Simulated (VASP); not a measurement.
Crystal: Be3ZnSe.

```
Be Zn Se
1.0
     3.84681    0.00000    0.00000
    -1.92341    3.33144    0.00000
     0.00000    0.00000    5.34391
Be Zn Se
3 1 1
Direct
  0.50000 0.00000 0.00000
  0.00000 0.50000 0.00000
  0.50000 0.50000 0.00000
  0.00000 0.00000 0.00000
  0.00000 0.00000 0.50000
```

The cell was generated, and may not be a known phase.

| Quantity | Value |
| --- | --- |
| Program | VASP 6.6.1 |
| Task | relaxation of cell and atoms |
| Functional | PBE |
| Potentials or basis | VASP PAW PBE potentials, release 64 (Be, Zn, Se) |
| Cutoff | 600 eV |
| k mesh | 5 × 5 × 3 |
| Occupations | gaussian, width 0.2 eV |
| Spin | no spin polarisation |

At the start: pressure 34.3 GPa; volume 13.70 Å³/atom.

Where does the relaxation end?

Over 9 steps the energy falls by 616.5 meV/atom and the volume is 17.89 Å³/atom (+30.6 %); space group P6/mmm (No. 191, to 0.1 Å) before and after.

The path:
| step | energy change (eV) | largest force (eV/Å) | pressure (GPa) | volume (Å³) |
| --- | --- | --- | --- | --- |
| 1 | 0.0000 | 0.0000 | 34.33 | 68.48 |
| 2 | -2.8941 | 0.0000 | -4.97 | 100.61 |
| 3 | -3.0215 | 0.0000 | -0.45 | 92.11 |
| 4 | -3.0253 | 0.0000 | -1.29 | 93.40 |
| 5 | -3.0249 | 0.0000 | -0.95 | 92.86 |
| 6 | -3.0574 | 0.0000 | -0.45 | 91.25 |
| 7 | -3.0797 | 0.0000 | 0.42 | 88.97 |
| 8 | -3.0802 | 0.0000 | 0.62 | 88.53 |
| 9 | -3.0823 | 0.0000 | -0.08 | 89.44 |

Final structure:
```
CELL_PARAMETERS angstrom
4.52078 0.00000 0.00000
-2.26039 3.91511 0.00000
0.00000 0.00000 5.05346
ATOMIC_POSITIONS crystal
Be 0.50000 0.00000 0.00000
Be 0.00000 0.50000 0.00000
Be 0.50000 0.50000 0.00000
Zn 0.00000 0.00000 0.00000
Se 0.00000 0.00000 0.50000
```

Caveat: the k points lie up to 0.41 Å⁻¹ apart in the final cell, too coarse for converged energies and pressures of a metal; the volume moved by over 15 % at a fixed basis, so the end points are rough.

The PBE cell relaxation behind this (5 atoms in its input) needed 81 s of wall time on one MPI rank of Intel Xeon 8481C. Launch command: `mpirun -np 1 vasp_std > vasp.out`. The host was shared with other jobs, which can slow a run.
